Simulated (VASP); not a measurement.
# SrB2 (P6/mmm) in VASP: single point with r2SCAN

Aim: the single point of SrB2 with r2SCAN.

Program: VASP 6.6.1. These are calculated values, not measurements. Logs are shortened: lines on timing, memory, paths and dates and some standing lists are left out, and cuts for length are marked.

## Step 1: The cell of the first run

Symmetry: P6/mmm, No. 191, hexagonal system. The conventional cell has a = 3.316 Å, b = 3.316 Å, c = 4.428 Å, α = 90.00°, β = 90.00°, γ = 120.00°. Within 3.9 Å of Sr (site symmetry 6/mmm) lie 12 B at 2.93 Å and 6 Sr at 3.32 Å. Within 2.5 Å of B (site symmetry -6m2) lie 3 B at 1.91 Å.

## Step 2: Single point, r2SCAN

Contents of POSCAR:

```
SrB2
1.0
    3.3159741888      0.0000000000      0.0000000000
   -1.6579870944      2.8717178858      0.0000000000
    0.0000000000      0.0000000000      4.4284258671
Sr B
1 2
Direct
    0.0000000000      0.0000000000      0.0000000000
    0.3333333333      0.6666666667      0.5000000000
    0.6666666667      0.3333333333      0.5000000000
```

Contents of INCAR.step1:

```
SYSTEM = SrB2
ALGO = Normal
EDIFF = 1E-5
ENCUT = 550
GGA = PE
GGA_COMPAT = .FALSE.
ISMEAR = 0
LASPH = .TRUE.
LCHARG = .FALSE.
LREAL = .FALSE.
LWAVE = .TRUE.
NBANDS = 15
NELM = 120
PREC = Accurate
SIGMA = 0.05
```

Contents of INCAR.step2:

```
SYSTEM = SrB2
ALGO = Normal
EDIFF = 1E-6
ENCUT = 550
GGA_COMPAT = .FALSE.
ISIF = 2
ISMEAR = 0
ISTART = 1
LASPH = .TRUE.
LCHARG = .FALSE.
LMIXTAU = .TRUE.
LREAL = .FALSE.
LWAVE = .FALSE.
METAGGA = R2SCAN
NBANDS = 15
NELM = 120
PREC = Accurate
SIGMA = 0.05
```

Contents of KPOINTS:

```
k-points
0
G
  7 7 5
  0 0 0
```

Potentials or basis: VASP PAW PBE potentials, release 64 (Sr_sv, B).

Launch:

```
cat potpaw_PBE.64/Sr_sv/POTCAR potpaw_PBE.64/B/POTCAR > POTCAR
cp INCAR.step1 INCAR
mpirun -np 1 vasp_std > vasp.out
cp INCAR.step2 INCAR
mpirun -np 1 vasp_std > vasp.out
```

OUTCAR:

```text
SYSTEM = SrB2
   EDIFF = 1E-6
   ENCUT = 550
   ISIF = 2
   ISMEAR = 0
   ISTART = 1
   LASPH = .TRUE.
   LREAL = .FALSE.
   METAGGA = R2SCAN
   NELM = 120
   PREC = Accurate

 ion  position               nearest neighbor table
   1  0.000  0.000  0.000-   2 2.93   3 2.93   2 2.93   3 2.93   3 2.93   3 2.93   2 2.93   2 2.93
                             3 2.93   3 2.93   2 2.93   2 2.93
   2  0.333  0.667  0.500-   3 1.91   3 1.91   3 1.91   1 2.93   1 2.93   1 2.93   1 2.93   1 2.93
                             1 2.93
   3  0.667  0.333  0.500-   2 1.91   2 1.91   2 1.91   1 2.93   1 2.93   1 2.93   1 2.93   1 2.93
                             1 2.93

  LATTYP: Found a hexagonal cell.
 ALAT       =     3.3159741888
 C/A-ratio  =     1.3354826108

  Lattice vectors:

 A1 = (   3.3159741888,   0.0000000000,   0.0000000000)
 A2 = (  -1.6579870944,   2.8717178858,   0.0000000000)
 A3 = (   0.0000000000,   0.0000000000,   4.4284258671)

Analysis of symmetry for initial positions (statically):
=====================================================================
 Subroutine PRICEL returns:
 Original cell was already a primitive cell.

 Routine SETGRP: Setting up the symmetry group for a
 hexagonal supercell.

 Subroutine GETGRP returns: Found 24 space group operations
 (whereof 24 operations were pure point group operations)
 out of a pool of 24 trial point group operations.

The static configuration has the point symmetry D_6h.

Analysis of symmetry for dynamics (positions and initial velocities):
=====================================================================
 Subroutine PRICEL returns:
 Original cell was already a primitive cell.

 Routine SETGRP: Setting up the symmetry group for a
 hexagonal supercell.

 Subroutine GETGRP returns: Found 24 space group operations
 (whereof 24 operations were pure point group operations)
 out of a pool of 24 trial point group operations.

The dynamic configuration has the point symmetry D_6h.

 Subroutine INISYM returns: Found 24 space group operations
 (whereof 24 operations are pure point group operations),
 and found     1 'primitive' translations

----------------------------------------------------------------------------------------

                                     Primitive cell

  volume of cell :      42.1699

  direct lattice vectors                    reciprocal lattice vectors
     3.315974189  0.000000000  0.000000000     0.301570502  0.174111810  0.000000000
[... 98 lines left out ...]
   NELECT =      16.0000    total number of electrons
   NUPDOWN=      -1.0000    fix difference up-down
   EMIN   =  10.00;   EMAX   =-10.00  energy-range for DOS
   EFERMI =   0.00;   METHOD = LEGACY
   ISMEAR =     0;   SIGMA  =   0.05  broadening in eV -4-tet -1-fermi 0-gaus
   EFERMI_NEDOS =   21; number of points for ismear=-14 and -15
   IALGO  =     38    algorithm
   IMIX   =      4    mixing-type and parameters
     AMIX     =   0.40;   BMIX     =  1.00
     AMIX_MAG =   1.60;   BMIX_MAG =  1.00
  volume/ion in A,a.u.               =      14.06        94.86
  Fermi-wavevector in a.u.,A,eV,Ry     =   1.185170  2.239647 19.111130  1.404628
  Thomas-Fermi vector in A             =   2.321369
   LORBIT       =      0    0 simple, 1 ext, 2 COOP (PROOUT), +10 PAW based schemes
   METAGGA = R2SCAN    functional components
   LHFCALC =     F    Hartree Fock is set to
   AEXX    =    0.0000 exact exchange contribution
   IVDW    =     0    specifies the selected vdW correction
   LEPSILON=     F    determine dielectric tensor
   LRPA    =     F    only Hartree local field effects (RPA)
 non-spin polarized calculation
 Gauss-broadening in eV      SIGMA  =   0.05
  energy-cutoff  :      550.00
  volume of cell :       42.17
 maximum number of plane-waves:      1253
 NGX is ok and might be reduce to    28

 number of electron      16.0000000 magnetization

 Free energy of the ion-electron system (eV)
  ---------------------------------------------------
  ext. energy  EPLUGINS =         0.00000000
  ---------------------------------------------------
  free energy    TOTEN  =       -29.41923683 eV

  energy without entropy =      -29.41555064  energy(sigma->0) =      -29.41739373

 E-fermi :   4.4195     XC(G=0): -11.1730

 val. band max:        4.4097511346   @ k =   0.1429  -0.0000   0.2000
 cond. band min:       4.4287485439   @ k =   0.1429  -0.0000   0.4000
 fundamental gap:      0.0189974093
 Fermi energy:         4.4194676130

 k-point     1 :       0.0000    0.0000    0.0000
  band No.  band energies     occupation
      1     -31.9327      2.00000
      2     -13.2919      2.00000
      3     -12.7953      2.00000
      4     -12.7953      2.00000
      5      -6.3097      2.00000
      6       2.7096      2.00000
      7       4.5380      0.00080
      8       4.7225      0.00000
      9       4.7225      0.00000
     10       9.8966      0.00000
     11       9.8966      0.00000
     12      10.4757      0.00000
     13      11.4545      0.00000
     14      11.4545      0.00000
[... 401 lines left out ...]
      2     -14.0352      2.00000
      3     -13.6395      2.00000
      4     -13.0084      2.00000
      5      -2.9866      2.00000
      6      -1.4875      2.00000
      7       1.2774      2.00000
      8       4.0684      2.00000
      9       4.6079      0.00000
     10      10.1709      0.00000
     11      10.7083      0.00000
     12      11.0363      0.00000
     13      12.5666      0.00000
     14      12.6773      0.00000
     15      13.9324      0.00000

------------------------ aborting loop because EDIFF is reached ----------------------------------------

  FORCE on cell =-STRESS in cart. coord.  units (eV):
  Direction    XX          YY          ZZ          XY          YZ          ZX
  --------------------------------------------------------------------------------------
  -------------------------------------------------------------------------------------
  Total        0.0807418      0.0807418      0.1080499      0.0000000     -0.0000000      0.0000000
  in kB        3.0676559      3.0676559      4.1051845      0.0000000     -0.0000000      0.0000000
  external PRESSURE =       3.4134988 kB  Pullay stress =       0.0000000 kB

 VOLUME and BASIS-vectors are now :
 -----------------------------------------------------------------------------
  energy-cutoff  :      550.00
  volume of cell :       42.17
      direct lattice vectors                 reciprocal lattice vectors
     3.315974189  0.000000000  0.000000000     0.301570502  0.174111810  0.000000000
    -1.657987094  2.871717886  0.000000000     0.000000000  0.348223621  0.000000000
     0.000000000  0.000000000  4.428425867     0.000000000  0.000000000  0.225813874

 POSITION                                       TOTAL-FORCE (eV/Angst)
 -----------------------------------------------------------------------------------
      0.00000      0.00000      0.00000         0.000000     -0.000000     -0.000000
     -0.00000      1.91448      2.21421        -0.000000      0.000000     -0.000000
      1.65799      0.95724      2.21421         0.000000     -0.000000      0.000000
 -----------------------------------------------------------------------------------
    total drift:                               -0.000000      0.000000      0.000000

  FREE ENERGIE OF THE ION-ELECTRON SYSTEM (eV)
  ---------------------------------------------------
  free  energy   TOTEN  =       -29.4192368322 eV

  energy  without entropy=      -29.4155506352  energy(sigma->0) =      -29.41739373
```

OUTCAR.step1:

```text
SYSTEM = SrB2
   EDIFF = 1E-5
   ENCUT = 550
   GGA = PE
   ISMEAR = 0
   LASPH = .TRUE.
   LREAL = .FALSE.
   NELM = 120
[... 656 lines left out ...]
      0.00000      0.00000      0.00000        -0.000000     -0.000000      0.000000
     -0.00000      1.91448      2.21421         0.000000      0.000000      0.000000
      1.65799      0.95724      2.21421        -0.000000      0.000000      0.000000
 -----------------------------------------------------------------------------------
    total drift:                               -0.000000      0.000000      0.000000

  FREE ENERGIE OF THE ION-ELECTRON SYSTEM (eV)
  ---------------------------------------------------
  free  energy   TOTEN  =       -14.4856658354 eV

  energy  without entropy=      -14.4798948596  energy(sigma->0) =      -14.48278035
```

OSZICAR.step1:

```text
N       E                     dE             d eps       ncg     rms          rms(c)
DAV:   1     0.450024192436E+02    0.45002E+02   -0.79834E+03   720   0.106E+03
DAV:   2    -0.135513882985E+02   -0.58554E+02   -0.53949E+02   937   0.195E+02
DAV:   3    -0.155941402602E+02   -0.20428E+01   -0.20284E+01  1082   0.286E+01
DAV:   4    -0.156364905854E+02   -0.42350E-01   -0.42347E-01   853   0.384E+00
[... 10 lines left out ...]
DAV:  15    -0.144860124287E+02    0.43130E-03   -0.77078E-05   889   0.534E-02    0.309E-01
DAV:  16    -0.144858009124E+02    0.21152E-03   -0.47061E-05   919   0.421E-02    0.208E-01
DAV:  17    -0.144857014139E+02    0.99498E-04   -0.27867E-05   875   0.334E-02    0.101E-01
DAV:  18    -0.144856675848E+02    0.33829E-04   -0.17830E-05   908   0.268E-02    0.264E-02
DAV:  19    -0.144856658354E+02    0.17494E-05   -0.25503E-06   374   0.102E-02
   1 F= -.14485666E+02 E0= -.14482780E+02  d E =-.577098E-02
```

Run time: 2.3 min. Hardware: 1 thread of Intel Xeon 8481C, shared host; peak memory 0.18 GiB.

What came out:

```yaml
Free_energy: -29.4192 eV
Pressure: 0.3 GPa
Band_gap_on_the_k_mesh: zero (bands 8 and 9 overlap by 0.91 eV)
```

Levels at points of the mesh, in eV from the Fermi level:
```csv
k point,band 4,band 5,band 6,band 7,band 8,band 9,band 10,band 11,band 12,band 13
"(0.00, 0.00, 0.00)",-17.21,-10.73,-1.71,0.12,0.30,0.30,5.48,5.48,6.06,7.04
```

Caveat: the PAW data sets were made with another functional, which shifts forces and pressure a little.
